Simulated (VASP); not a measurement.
The system is MgS.

```xyz
2
Lattice="0.0000 2.8309 2.8309 2.7932 0.0000 2.8309 2.7932 2.8309 0.0000" Properties=species:S:1:pos:R:3 pbc="T T T"
Mg    0.0000    0.0000    0.0000
S     1.3966    1.4154    1.4154
```

This cell differs from its parent crystal: uniaxial x strain -1.3%.

Base run:

| Quantity | Value |
| --- | --- |
| Program | VASP 6.6.1 |
| Functional | PBE |
| Potentials or basis | VASP PAW PBE potentials, release 64 (Mg, S) |
| Cutoff | 520 eV |
| k mesh | 8 × 8 × 8 |
| Occupations | fermi-dirac, width 0.02 eV |
| Spin | no spin polarisation |

Its results: band gap on the k mesh 3.50 eV; pressure 1.7 GPa.

Q: The run is repeated on the same cell with these changes: functional from PBE to r2SCAN; occupations from fermi-dirac, width 0.02 eV to gaussian, width 0.01 eV. What comes out?

A: Band gap on the k mesh 4.18 eV; pressure 0.5 GPa.

Caveats: the structure was generated, so it needn't be the stable form of MgS; the PAW data sets were made with another functional, which shifts forces and pressure a little (at least some runs).

A k mesh can miss the band edges.

Wall time of the runs with 2 atoms in the input: PBE single point, 40 s; r2SCAN single point, 3.2 min. They ran on one MPI rank of Intel Xeon 8259CL. Launch command: `mpirun -np 1 vasp_std > vasp.out`. This isn't a like-for-like benchmark. The hosts were shared with other jobs, which can slow a run.
